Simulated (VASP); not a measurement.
# W2Cl3 (P4/mmm) in VASP: single point with PBE

Aim: the single point of W2Cl3 with PBE.

Everything below comes from runs of VASP 6.6.1. Logs are shortened: lines on timing, memory, paths and dates and some standing lists are left out, and cuts for length are marked.

**1. The cell of the first run**

It takes space group P4/mmm (No. 123, tetragonal). Conventional cell: a = 4.191 Å, b = 4.191 Å, c = 7.395 Å, α = 90.00°, β = 90.00°, γ = 90.00°. Within 3.9 Å of W (site symmetry 4/mmm) lie 4 W at 2.96 Å. W (site symmetry 4/mmm) has 4 W at 2.96 Å and 2 Cl at 3.70 Å within 3.9 Å. Cl (site symmetry 4/mmm) has 4 Cl at 2.10 Å within 2.8 Å. Within 2.8 Å of Cl (site symmetry mmm) lie 2 Cl at 2.10 Å.

The cell was generated, and may not be a known phase.

**2. Single point, PBE**

Input file INCAR:

```
SYSTEM = W2Cl3
ALGO = Normal ; EDIFF = 1E-6
ENCUT = 500 ; GGA = PE
GGA_COMPAT = .FALSE. ; ISIF = 2
ISMEAR = 0 ; LASPH = .TRUE.
LCHARG = .FALSE. ; LREAL = .FALSE.
LWAVE = .FALSE. ; NBANDS = 32
NELM = 120 ; PREC = Accurate
SIGMA = 0.2
```

Input file KPOINTS:

```
k-points
0
G
  4 4 3
  0 0 0
```

Input file POSCAR:

```
W2Cl3
1.0
    4.1905109999      0.0000000000      0.0000000000
    0.0000000000      4.1905109999      0.0000000000
    0.0000000000      0.0000000000      7.3946473727
W Cl
2 3
Direct
    0.0000000000      0.0000000000      0.0000000000
    0.5000000000      0.5000000000      0.0000000000
    0.5000000000      0.5000000000      0.5000000000
    0.0000000000      0.5000000000      0.5000000000
    0.5000000000      0.0000000000      0.5000000000
```

Potentials or basis: VASP PAW PBE potentials, release 64 (W_sv, Cl).

The run is started by

```sh
cat potpaw_PBE.64/W_sv/POTCAR potpaw_PBE.64/Cl/POTCAR > POTCAR
mpirun -np 1 vasp_std > vasp.out
```

OUTCAR:

```text
SYSTEM = W2Cl3
   EDIFF = 1E-6
   ENCUT = 500
   GGA = PE
   ISIF = 2
   ISMEAR = 0
   LASPH = .TRUE.
   LREAL = .FALSE.
   NELM = 120
   PREC = Accurate

 ion  position               nearest neighbor table
   1  0.000  0.000  0.000-   2 2.96   2 2.96   2 2.96   2 2.96
   2  0.500  0.500  0.000-   1 2.96   1 2.96   1 2.96   1 2.96
   3  0.500  0.500  0.500-   4 2.10   5 2.10   5 2.10   4 2.10
   4  0.000  0.500  0.500-   3 2.10   3 2.10
   5  0.500  0.000  0.500-   3 2.10   3 2.10

  LATTYP: Found a simple tetragonal cell.
 ALAT       =     4.1905109999
 C/A-ratio  =     1.7646171011

  Lattice vectors:

 A1 = (   4.1905109999,   0.0000000000,   0.0000000000)
 A2 = (   0.0000000000,   4.1905109999,   0.0000000000)
 A3 = (   0.0000000000,   0.0000000000,   7.3946473727)

Analysis of symmetry for initial positions (statically):
=====================================================================
 Subroutine PRICEL returns:
 Original cell was already a primitive cell.

 Routine SETGRP: Setting up the symmetry group for a
 simple tetragonal supercell.

 Subroutine GETGRP returns: Found 16 space group operations
 (whereof 16 operations were pure point group operations)
 out of a pool of 16 trial point group operations.

The static configuration has the point symmetry D_4h.

Analysis of symmetry for dynamics (positions and initial velocities):
=====================================================================
 Subroutine PRICEL returns:
 Original cell was already a primitive cell.

 Routine SETGRP: Setting up the symmetry group for a
 simple tetragonal supercell.

 Subroutine GETGRP returns: Found 16 space group operations
 (whereof 16 operations were pure point group operations)
 out of a pool of 16 trial point group operations.

The dynamic configuration has the point symmetry D_4h.

 Subroutine INISYM returns: Found 16 space group operations
 (whereof 16 operations are pure point group operations),
 and found     1 'primitive' translations

----------------------------------------------------------------------------------------

                                     Primitive cell

  volume of cell :     129.8528

  direct lattice vectors                    reciprocal lattice vectors
     4.190511000  0.000000000  0.000000000     0.238634381  0.000000000  0.000000000
     0.000000000  4.190511000  0.000000000     0.000000000  0.238634381  0.000000000
     0.000000000  0.000000000  7.394647373     0.000000000  0.000000000  0.135232953

  length of vectors
     4.190511000  4.190511000  7.394647373     0.238634381  0.238634381  0.135232953

  position of ions in fractional coordinates (direct lattice)
     0.000000000  0.000000000  0.000000000
     0.500000000  0.500000000  0.000000000
     0.500000000  0.500000000  0.500000000
     0.000000000  0.500000000  0.500000000
     0.500000000  0.000000000  0.500000000

  ion indices of the primitive-cell ions
   primitive index   ion index
                 1           1
                 2           2
                 3           3
                 4           4
                 5           5

----------------------------------------------------------------------------------------

 KPOINTS: k-points

Automatic generation of k-mesh.
 Grid dimensions read from file:
 generate k-points for:    4    4    3

 Generating k-lattice:

  Cartesian coordinates                     Fractional coordinates (reciprocal lattice)
     0.059658595  0.000000000  0.000000000     0.250000000  0.000000000  0.000000000
     0.000000000  0.059658595  0.000000000     0.000000000  0.250000000  0.000000000
     0.000000000  0.000000000  0.045077651     0.000000000  0.000000000  0.333333333

  Length of vectors
     0.059658595  0.059658595  0.045077651

  Shift w.r.t. Gamma in fractional coordinates (k-lattice)
     0.000000000  0.000000000  0.000000000

 Subroutine IBZKPT returns following result:
 ===========================================

 Found     12 irreducible k-points:

 Following reciprocal coordinates:
            Coordinates               Weight
  0.000000  0.000000  0.000000      1.000000
  0.250000  0.000000  0.000000      4.000000
  0.500000  0.000000  0.000000      2.000000
  0.250000  0.250000  0.000000      4.000000
  0.500000  0.250000  0.000000      4.000000
  0.500000  0.500000  0.000000      1.000000
  0.000000  0.000000  0.333333      2.000000
  0.250000  0.000000  0.333333      8.000000
  0.500000  0.000000  0.333333      4.000000
  0.250000  0.250000  0.333333      8.000000
  0.500000  0.250000  0.333333      8.000000
  0.500000  0.500000  0.333333      2.000000
   k-points           NKPTS =     12   k-points in BZ     NKDIM =     12   number of bands    NBANDS=     32
   number of dos      NEDOS =    301   number of ions     NIONS =      5
   total plane-waves  NPLWV =  55296
   dimension x,y,z NGX =    32 NGY =   32 NGZ =   54
   dimension x,y,z NGXF=    64 NGYF=   64 NGZF=  108
   ions per type =               2   3
   NGX,Y,Z   is equivalent  to a cutoff of  12.70, 12.70, 12.14 a.u.
   NGXF,Y,Z  is equivalent  to a cutoff of  25.39, 25.39, 24.28 a.u.
 SYSTEM =  W2Cl3
   PREC   = accura    normal or accurate (medium, high low for compatibility)
   ISTART =      0    job   : 0-new  1-cont  2-samecut
   ICHARG =      2    charge: 1-file 2-atom 10-const
   ISPIN  =      1    spin polarized calculation?
   LNONCOLLINEAR =      F non collinear calculations
   LSORBIT =      F    spin-orbit coupling
   LASPH  =      T    aspherical Exc in radial PAW
   ENCUT  =  500.0 eV  36.75 Ry    6.06 a.u.   7.64  7.64 13.48*2*pi/ulx,y,z
   NELM   =    120;   NELMIN=  2; NELMDL= -5     # of ELM steps
   EDIFF  = 0.1E-05   stopping-criterion for ELM
   LREAL  =      F    real-space projection
   EDIFFG = 0.1E-04   stopping-criterion for IOM
   NSW    =      0    number of steps for IOM
   IBRION =     -1    ionic relax: 0-MD 1-quasi-New 2-CG
   NFREE  =      0    steps in history (QN), initial steepest desc. (CG)
   ISIF   =      2    stress and relaxation
   ISYM   =      2    0-nonsym 1-usesym 2-fastsym
   POTIM  = 0.5000    time-step for ionic-motion
   TEBEG  =    0.0;   TEEND  =   0.0 temperature during run
   PSTRESS=    0.0 pullay stress
   NELECT =      49.0000    total number of electrons
   NUPDOWN=      -1.0000    fix difference up-down
   EMIN   =  10.00;   EMAX   =-10.00  energy-range for DOS
   EFERMI =   0.00;   METHOD = LEGACY
   ISMEAR =     0;   SIGMA  =   0.20  broadening in eV -4-tet -1-fermi 0-gaus
   EFERMI_NEDOS =   21; number of points for ismear=-14 and -15
   IALGO  =     38    algorithm
   IMIX   =      4    mixing-type and parameters
     AMIX     =   0.40;   BMIX     =  1.00
     AMIX_MAG =   1.60;   BMIX_MAG =  1.00
  volume/ion in A,a.u.               =      25.97       175.26
  Fermi-wavevector in a.u.,A,eV,Ry     =   1.183014  2.235571 19.041639  1.399521
  Thomas-Fermi vector in A             =   2.319256
   LORBIT       =      0    0 simple, 1 ext, 2 COOP (PROOUT), +10 PAW based schemes
   GGA     = PE    functional components
   LHFCALC =     F    Hartree Fock is set to
   AEXX    =    0.0000 exact exchange contribution
   IVDW    =     0    specifies the selected vdW correction
   LEPSILON=     F    determine dielectric tensor
   LRPA    =     F    only Hartree local field effects (RPA)
 non-spin polarized calculation
 Gauss-broadening in eV      SIGMA  =   0.20
  energy-cutoff  :      500.00
  volume of cell :      129.85
 maximum number of plane-waves:      3347
 NGX is ok and might be reduce to    32

 number of electron      49.0000006 magnetization

 Free energy of the ion-electron system (eV)
  ---------------------------------------------------
  ext. energy  EPLUGINS =         0.00000000
  ---------------------------------------------------
  free energy    TOTEN  =       -19.20606148 eV

  energy without entropy =      -19.08206725  energy(sigma->0) =      -19.14406436

 E-fermi :   3.8023     XC(G=0):  -9.3043

 val. band max:        3.7765197467   @ k =   0.5000   0.0000   0.0000
 cond. band min:       3.8406551255   @ k =   0.5000   0.5000   0.0000
 fundamental gap:      0.0641353788
 Fermi energy:         3.8023025608

 k-point     1 :       0.0000    0.0000    0.0000
  band No.  band energies     occupation
      1     -70.4360      2.00000
      2     -70.3840      2.00000
      3     -34.7627      2.00000
      4     -34.6656      2.00000
      5     -34.5708      2.00000
      6     -34.5708      2.00000
[... 24 lines left out ...]
     31       8.6060      0.00000
     32       8.7078      0.00000

 k-point     2 :       0.2500    0.0000    0.0000
  band No.  band energies     occupation
      1     -70.4318      2.00000
      2     -70.3881      2.00000
      3     -34.7546      2.00000
      4     -34.6733      2.00000
      5     -34.5240      2.00000
      6     -34.5208      2.00000
[... 24 lines left out ...]
     31       6.3691      0.00000
     32       7.5158      0.00000

 k-point     3 :       0.5000    0.0000    0.0000
  band No.  band energies     occupation
      1     -70.4266      2.00000
      2     -70.3932      2.00000
      3     -34.7446      2.00000
      4     -34.6830      2.00000
      5     -34.4130      2.00000
      6     -34.4064      2.00000
[... 24 lines left out ...]
     31       4.7612      0.00000
     32       8.6294      0.00000

 k-point     4 :       0.2500    0.2500    0.0000
  band No.  band energies     occupation
      1     -70.4293      2.00000
      2     -70.3904      2.00000
      3     -34.7498      2.00000
      4     -34.6777      2.00000
      5     -34.5927      2.00000
      6     -34.4223      2.00000
[... 234 lines left out ...]
     31       5.9140      0.00000
     32       7.0765      0.00000

 k-point    11 :       0.5000    0.2500    0.3333
  band No.  band energies     occupation
      1     -70.4266      2.00000
      2     -70.3932      2.00000
      3     -34.7443      2.00000
      4     -34.6828      2.00000
      5     -34.5523      2.00000
      6     -34.5521      2.00000
[... 24 lines left out ...]
     31       5.5594      0.00000
     32       5.5638      0.00000

 k-point    12 :       0.5000    0.5000    0.3333
  band No.  band energies     occupation
      1     -70.4265      2.00000
      2     -70.3931      2.00000
      3     -34.7441      2.00000
      4     -34.6826      2.00000
      5     -34.6145      2.00000
      6     -34.6145      2.00000
[... 24 lines left out ...]
     31       5.9805      0.00000
     32       5.9805      0.00000

------------------------ aborting loop because EDIFF is reached ----------------------------------------

  FORCE on cell =-STRESS in cart. coord.  units (eV):
  Direction    XX          YY          ZZ          XY          YZ          ZX
  --------------------------------------------------------------------------------------
  -------------------------------------------------------------------------------------
  Total       -0.2027930     -0.2027930      0.4224077      0.0000000     -0.0000000      0.0000000
  in kB       -2.5021429     -2.5021429      5.2118384      0.0000000     -0.0000000      0.0000000
  external PRESSURE =       0.0691842 kB  Pullay stress =       0.0000000 kB

 VOLUME and BASIS-vectors are now :
 -----------------------------------------------------------------------------
  energy-cutoff  :      500.00
  volume of cell :      129.85
      direct lattice vectors                 reciprocal lattice vectors
     4.190511000  0.000000000  0.000000000     0.238634381  0.000000000  0.000000000
     0.000000000  4.190511000  0.000000000     0.000000000  0.238634381  0.000000000
     0.000000000  0.000000000  7.394647373     0.000000000  0.000000000  0.135232953

 POSITION                                       TOTAL-FORCE (eV/Angst)
 -----------------------------------------------------------------------------------
      0.00000      0.00000      0.00000         0.000000      0.000000      0.000000
      2.09526      2.09526      0.00000         0.000000      0.000000      0.000000
      2.09526      2.09526      3.69732         0.000000      0.000000      0.000000
      0.00000      2.09526      3.69732         0.000000      0.000000      0.000000
      2.09526      0.00000      3.69732         0.000000      0.000000      0.000000
 -----------------------------------------------------------------------------------
    total drift:                                0.000000     -0.000000     -0.000000

  FREE ENERGIE OF THE ION-ELECTRON SYSTEM (eV)
  ---------------------------------------------------
  free  energy   TOTEN  =       -19.2060614840 eV

  energy  without entropy=      -19.0820672456  energy(sigma->0) =      -19.14406436
```

Wall time 49 s (1 thread of Intel Xeon 8481C, shared host); peak memory 0.23 GiB.

What came out:

```
Free energy            : -19.2061 eV
Pressure               : 0.0 GPa
Band gap on the k mesh : zero (an odd number of electrons rules out a gap without spin polarisation)
```

Caveat: the k points lie up to 0.37 Å⁻¹ apart, too coarse for converged energies and pressures of a metal; spin-orbit coupling is left out, which moves the levels of the heavy elements; an odd number of electrons without spin polarisation forces a metal; a magnetic or distorted state may lie lower.

The gap in the log of VASP goes by the Fermi energy; the results here count the filled bands.